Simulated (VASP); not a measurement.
# Co (Fm-3m) in VASP: further runs

Co is run at these levels: LDA; tasks: single point.

Everything below comes from runs of VASP 6.6.1. Logs are shortened: lines on timing, memory, paths and dates and some standing lists are left out, and cuts for length are marked.

## 1. The cell of the first run

Symmetry: Fm-3m, No. 225, cubic system. Conventional cell: a = 3.234 Å, b = 3.234 Å, c = 3.234 Å, α = 90.00°, β = 90.00°, γ = 90.00°. Co (site symmetry m-3m) has 12 Co at 2.29 Å within 3.0 Å.

## 2. Single point, LDA (volume scaled by 0.88)

Contents of INCAR:

```
SYSTEM = Co
PREC = Accurate
ENCUT = 520
EDIFF = 1E-6
ISMEAR = -1
SIGMA = 0.1
LREAL = .FALSE.
LASPH = .TRUE.
NELM = 100
ALGO = Normal
ISIF = 2
LWAVE = .FALSE.
LCHARG = .TRUE.
LELF = .TRUE.
LVHAR = .TRUE.
NBANDS = 10
```

Contents of KPOINTS:

```
Automatic mesh
0
G
  18 18 18
  0 0 0
```

Contents of POSCAR:

```
Co
1.0
    0.0000000000      1.6172092654      1.6172092654
    1.6172092654      0.0000000000      1.6172092654
    1.6172092654      1.6172092654      0.0000000000
Co
1
Direct
    0.0000000000      0.0000000000      0.0000000000
```

Potentials or basis: VASP PAW LDA potentials, release 64 (Co).

On the command line:

```sh
$ cat potpaw_LDA.64/Co/POTCAR > POTCAR
$ mpirun -np 1 vasp_std > vasp.out
```

OUTCAR:

```text
SYSTEM = Co
   PREC = Accurate
   ENCUT = 520
   EDIFF = 1E-6
   ISMEAR = -1
   LREAL = .FALSE.
   LASPH = .TRUE.
   NELM = 100
   ISIF = 2

 ion  position               nearest neighbor table
   1  0.000  0.000  0.000-

  LATTYP: Found a face centered cubic cell.
 ALAT       =     3.2344185308

  Lattice vectors:

 A1 = (   0.0000000000,   1.6172092654,   1.6172092654)
 A2 = (   1.6172092654,   0.0000000000,   1.6172092654)
 A3 = (   1.6172092654,   1.6172092654,   0.0000000000)

Analysis of symmetry for initial positions (statically):
=====================================================================
 Subroutine PRICEL returns:
 Original cell was already a primitive cell.

 Routine SETGRP: Setting up the symmetry group for a
 face centered cubic supercell.

 Subroutine GETGRP returns: Found 48 space group operations
 (whereof 48 operations were pure point group operations)
 out of a pool of 48 trial point group operations.

The static configuration has the point symmetry O_h .

Analysis of symmetry for dynamics (positions and initial velocities):
=====================================================================
 Subroutine PRICEL returns:
 Original cell was already a primitive cell.

 Routine SETGRP: Setting up the symmetry group for a
 face centered cubic supercell.

 Subroutine GETGRP returns: Found 48 space group operations
 (whereof 48 operations were pure point group operations)
 out of a pool of 48 trial point group operations.

The dynamic configuration has the point symmetry O_h .

 Subroutine INISYM returns: Found 48 space group operations
 (whereof 48 operations are pure point group operations),
 and found     1 'primitive' translations

----------------------------------------------------------------------------------------

                                     Primitive cell

  volume of cell :       8.4592

  direct lattice vectors                    reciprocal lattice vectors
     0.000000000  1.617209265  1.617209265    -0.309174583  0.309174583  0.309174583
     1.617209265  0.000000000  1.617209265     0.309174583 -0.309174583  0.309174583
     1.617209265  1.617209265  0.000000000     0.309174583  0.309174583 -0.309174583

  length of vectors
     2.287079276  2.287079276  2.287079276     0.535506086  0.535506086  0.535506086

  position of ions in fractional coordinates (direct lattice)
     0.000000000  0.000000000  0.000000000

  ion indices of the primitive-cell ions
   primitive index   ion index
                 1           1

----------------------------------------------------------------------------------------

 KPOINTS: Automatic mesh

Automatic generation of k-mesh.
 Grid dimensions read from file:
 generate k-points for:   18   18   18

 Generating k-lattice:

  Cartesian coordinates                     Fractional coordinates (reciprocal lattice)
    -0.017176366  0.017176366  0.017176366     0.055555556  0.000000000  0.000000000
     0.017176366 -0.017176366  0.017176366     0.000000000  0.055555556  0.000000000
     0.017176366  0.017176366 -0.017176366     0.000000000  0.000000000  0.055555556

  Length of vectors
     0.029750338  0.029750338  0.029750338

  Shift w.r.t. Gamma in fractional coordinates (k-lattice)
     0.000000000  0.000000000  0.000000000

 Subroutine IBZKPT returns following result:
 ===========================================

 Found    195 irreducible k-points:

 Following reciprocal coordinates:
            Coordinates               Weight
  0.000000  0.000000  0.000000      1.000000
  0.055556  0.000000  0.000000      8.000000
  0.111111  0.000000  0.000000      8.000000
  0.166667  0.000000  0.000000      8.000000
  0.222222  0.000000  0.000000      8.000000
  0.277778  0.000000  0.000000      8.000000
[... 16 lines left out ...]
 -0.277778  0.055556  0.000000     24.000000
 -0.222222  0.055556  0.000000     24.000000
 [... further k-points ...]
   k-points           NKPTS =    195   k-points in BZ     NKDIM =    195   number of bands    NBANDS=     10
   number of dos      NEDOS =    301   number of ions     NIONS =      1
   total plane-waves  NPLWV =   5832
   dimension x,y,z NGX =    18 NGY =   18 NGZ =   18
   dimension x,y,z NGXF=    36 NGYF=   36 NGZF=   36
   ions per type =               1
   NGX,Y,Z   is equivalent  to a cutoff of  13.08, 13.08, 13.08 a.u.
   NGXF,Y,Z  is equivalent  to a cutoff of  26.17, 26.17, 26.17 a.u.
 SYSTEM =  Co
   PREC   = accura    normal or accurate (medium, high low for compatibility)
   ISTART =      0    job   : 0-new  1-cont  2-samecut
   ICHARG =      2    charge: 1-file 2-atom 10-const
   ISPIN  =      1    spin polarized calculation?
   LNONCOLLINEAR =      F non collinear calculations
   LSORBIT =      F    spin-orbit coupling
   LASPH  =      T    aspherical Exc in radial PAW
   ENCUT  =  520.0 eV  38.22 Ry    6.18 a.u.   4.25  4.25  4.25*2*pi/ulx,y,z
   NELM   =    100;   NELMIN=  2; NELMDL= -5     # of ELM steps
   EDIFF  = 0.1E-05   stopping-criterion for ELM
   LREAL  =      F    real-space projection
   EDIFFG = 0.1E-04   stopping-criterion for IOM
   NSW    =      0    number of steps for IOM
   IBRION =     -1    ionic relax: 0-MD 1-quasi-New 2-CG
   NFREE  =      0    steps in history (QN), initial steepest desc. (CG)
   ISIF   =      2    stress and relaxation
   ISYM   =      2    0-nonsym 1-usesym 2-fastsym
   POTIM  = 0.5000    time-step for ionic-motion
   TEBEG  =    0.0;   TEEND  =   0.0 temperature during run
   PSTRESS=    0.0 pullay stress
   NELECT =       9.0000    total number of electrons
   NUPDOWN=      -1.0000    fix difference up-down
   EMIN   =  10.00;   EMAX   =-10.00  energy-range for DOS
   EFERMI =   0.00;   METHOD = LEGACY
   ISMEAR =    -1;   SIGMA  =   0.10  broadening in eV -4-tet -1-fermi 0-gaus
   EFERMI_NEDOS =   21; number of points for ismear=-14 and -15
   IALGO  =     38    algorithm
   IMIX   =      4    mixing-type and parameters
     AMIX     =   0.40;   BMIX     =  1.00
     AMIX_MAG =   1.60;   BMIX_MAG =  1.00
  volume/ion in A,a.u.               =       8.46        57.09
  Fermi-wavevector in a.u.,A,eV,Ry     =   1.671268  3.158239 38.002935  2.793137
  Thomas-Fermi vector in A             =   2.756620
   LORBIT       =      0    0 simple, 1 ext, 2 COOP (PROOUT), +10 PAW based schemes
   GGA     = CA    functional components
   LHFCALC =     F    Hartree Fock is set to
   AEXX    =    0.0000 exact exchange contribution
   IVDW    =     0    specifies the selected vdW correction
   LEPSILON=     F    determine dielectric tensor
   LRPA    =     F    only Hartree local field effects (RPA)
 non-spin polarized calculation
  energy-cutoff  :      520.00
  volume of cell :        8.46
 maximum number of plane-waves:       259
 NGX is ok and might be reduce to    18
   NGX =  9   NGY =  9   NGZ =  9

 number of electron       9.0000005 magnetization

 Free energy of the ion-electron system (eV)
  ---------------------------------------------------
  ext. energy  EPLUGINS =         0.00000000
  ---------------------------------------------------
  free energy    TOTEN  =        -7.93032690 eV

  energy without entropy =       -7.87534028  energy(sigma->0) =       -7.90283359

 E-fermi :  14.0869     XC(G=0): -15.2778

 val. band max:       14.0811868702   @ k =  -0.3333   0.1667   0.0556
 cond. band min:      14.1022818725   @ k =   0.5000   0.2222   0.1111
 fundamental gap:      0.0210950023
 Fermi energy:        14.0868714825

 k-point     1 :       0.0000    0.0000    0.0000
  band No.  band energies     occupation
      1       3.6433      2.00000
      2      11.4765      2.00000
      3      11.4765      2.00000
      4      11.4765      2.00000
      5      13.3384      1.99888
      6      13.3384      1.99888
      7      39.1096      0.00000
      8      45.5452      0.00000
      9      45.5452      0.00000
     10      45.5452      0.00000

 k-point     2 :       0.0556    0.0000    0.0000
  band No.  band energies     occupation
      1       3.7934      2.00000
      2      11.4188      2.00000
      3      11.5214      2.00000
      4      11.5214      2.00000
      5      13.3159      1.99910
      6      13.3159      1.99910
      7      39.0243      0.00000
      8      43.9422      0.00000
      9      45.4614      0.00000
     10      45.4614      0.00000

 k-point     3 :       0.1111    0.0000    0.0000
  band No.  band energies     occupation
      1       4.2332      2.00000
      2      11.2638      2.00000
      3      11.6384      2.00000
      4      11.6384      2.00000
      5      13.2670      1.99945
      6      13.2670      1.99945
      7      38.3589      0.00000
      8      41.7014      0.00000
      9      45.2553      0.00000
     10      45.2553      0.00000

 k-point     4 :       0.1667    0.0000    0.0000
  band No.  band energies     occupation
      1       4.9269      2.00000
      2      11.0654      2.00000
      3      11.7688      2.00000
      4      11.7688      2.00000
      5      13.2518      1.99953
      6      13.2518      1.99953
      7      36.2898      0.00000
      8      40.6295      0.00000
      9      45.0057      0.00000
     10      45.0057      0.00000

 k-point     5 :       0.2222    0.0000    0.0000
  band No.  band energies     occupation
      1       5.7986      2.00000
      2      10.9173      2.00000
      3      11.8236      2.00000
      4      11.8236      2.00000
      5      13.3568      1.99865
      6      13.3568      1.99865
      7      33.5227      0.00000
      8      40.0520      0.00000
      9      44.7593      0.00000
     10      44.7593      0.00000

 k-point     6 :       0.2778    0.0000    0.0000
  band No.  band energies     occupation
      1       6.6971      2.00000
      2      10.9736      2.00000
      3      11.7645      2.00000
      4      11.7645      2.00000
      5      13.6100      1.98316
      6      13.6100      1.98316
      7      30.7036      0.00000
      8      39.4084      0.00000
      9      44.5263      0.00000
     10      44.5263      0.00000

 k-point     7 :       0.3333    0.0000    0.0000
  band No.  band energies     occupation
      1       7.3863      2.00000
      2      11.4393      2.00000
      3      11.6407      2.00000
      4      11.6407      2.00000
      5      13.9400      1.62578
      6      13.9400      1.62578
      7      28.0318      0.00000
      8      38.7306      0.00000
      9      44.2987      0.00000
     10      44.2987      0.00000

 k-point     8 :       0.3889    0.0000    0.0000
  band No.  band energies     occupation
      1       7.7307      2.00000
      2      11.5144      2.00000
      3      11.5144      2.00000
      4      12.3499      2.00000
      5      14.2530      0.31931
      6      14.2530      0.31931
      7      25.6665      0.00000
      8      38.1514      0.00000
      9      44.0749      0.00000
     10      44.0749      0.00000

 k-point     9 :       0.4444    0.0000    0.0000
  band No.  band energies     occupation
      1       7.8426      2.00000
      2      11.4250      2.00000
      3      11.4250      2.00000
      4      13.3438      1.99882
      5      14.4737      0.04093
      6      14.4737      0.04093
      7      23.8851      0.00000
      8      37.7686      0.00000
      9      43.8901      0.00000
     10      43.8901      0.00000
[... 118 lines left out ...]
 k-point    19 :       0.5000    0.0556    0.0000
  band No.  band energies     occupation
      1       7.9595      2.00000
      2      11.2933      2.00000
      3      11.4737      2.00000
      4      13.0878      1.99991
      5      14.5582      0.01778
      6      15.3117      0.00001
      7      23.2662      0.00000
      8      37.4011      0.00000
      9      42.6701      0.00000
     10      42.7663      0.00000

 k-point    20 :      -0.4444    0.0556    0.0000
  band No.  band energies     occupation
      1       7.9544      2.00000
      2      11.3161      2.00000
      3      11.4743      2.00000
      4      13.0085      1.99996
      5      14.4518      0.05071
      6      15.2740      0.00001
      7      23.5160      0.00000
      8      37.4009      0.00000
      9      42.3286      0.00000
     10      43.4014      0.00000

 k-point    21 :      -0.3889    0.0556    0.0000
  band No.  band energies     occupation
      1       7.8878      2.00000
      2      11.4040      2.00000
      3      11.5380      2.00000
      4      12.3637      2.00000
      5      14.2016      0.48202
      6      14.8876      0.00067
      7      25.0320      0.00000
      8      37.6221      0.00000
      9      42.2382      0.00000
     10      44.4672      0.00000

 k-point    22 :      -0.3333    0.0556    0.0000
  band No.  band energies     occupation
      1       7.6458      2.00000
      2      11.5104      2.00000
      3      11.5476      2.00000
      4      11.6535      2.00000
      5      13.8535      1.82330
      6      14.4683      0.04314
      7      27.2653      0.00000
      8      38.0215      0.00000
      9      42.4629      0.00000
     10      45.8117      0.00000

 k-point    23 :      -0.2778    0.0556    0.0000
  band No.  band energies     occupation
      1       7.0742      2.00000
      2      10.9589      2.00000
      3      11.6890      2.00000
      4      11.7909      2.00000
      5      13.4779      1.99548
      6      14.0700      1.08414
      7      29.8677      0.00000
      8      38.5289      0.00000
      9      42.9300      0.00000
     10      46.6415      0.00000

 k-point    24 :      -0.2222    0.0556    0.0000
  band No.  band energies     occupation
      1       6.2212      2.00000
      2      10.8190      2.00000
      3      11.8022      2.00000
      4      11.8884      2.00000
      5      13.1724      1.99979
      6      13.7249      1.94782
      7      32.6603      0.00000
      8      39.0674      0.00000
      9      43.4940      0.00000
     10      46.6293      0.00000

 [... further k-points ...]
[... 5 lines left out ...]
  --------------------------------------------------------------------------------------
  -------------------------------------------------------------------------------------
  Total        2.7548609      2.7548609      2.7548609      0.0000000      0.0000000     -0.0000000
  in kB      521.7730061    521.7730061    521.7730061      0.0000000      0.0000000     -0.0000000
  external PRESSURE =     521.7730061 kB  Pullay stress =       0.0000000 kB

 VOLUME and BASIS-vectors are now :
 -----------------------------------------------------------------------------
  energy-cutoff  :      520.00
  volume of cell :        8.46
      direct lattice vectors                 reciprocal lattice vectors
     0.000000000  1.617209265  1.617209265    -0.309174583  0.309174583  0.309174583
     1.617209265  0.000000000  1.617209265     0.309174583 -0.309174583  0.309174583
     1.617209265  1.617209265  0.000000000     0.309174583  0.309174583 -0.309174583

 POSITION                                       TOTAL-FORCE (eV/Angst)
 -----------------------------------------------------------------------------------
      0.00000      0.00000      0.00000         0.000000      0.000000     -0.000000
 -----------------------------------------------------------------------------------
    total drift:                                0.000000      0.000000     -0.000000

  FREE ENERGIE OF THE ION-ELECTRON SYSTEM (eV)
  ---------------------------------------------------
  free  energy   TOTEN  =        -7.9303268954 eV

  energy  without entropy=       -7.8753402844  energy(sigma->0) =       -7.90283359
```

Run time: 11 s. Hardware: 1 thread of Intel Xeon Platinum 8375C at 2.90GHz (Ice Lake), shared host; peak memory 0.13 GiB.

Results:

| Item | Value |
| --- | --- |
| Free energy | -7.9303 eV |
| Pressure | 52.2 GPa |

Levels at points of the mesh, in eV from the Fermi level:
```csv
k point,band 2,band 3,band 4,band 5,band 6,band 7
"(0.00, 0.00, 0.00)",-2.61,-2.61,-2.61,-0.75,-0.75,25.02
"(0.50, 0.00, 0.00)",-2.69,-2.69,-0.28,0.47,0.47,9.09
"(0.50, 0.50, 0.00)",-5.59,0.46,0.77,0.77,3.20,12.93
```

Caveat: the run has no spin polarisation. Spin polarisation is off, so any magnetic state and its effect on volume and gap are missing.

(Part 1 of 2 ends here.)
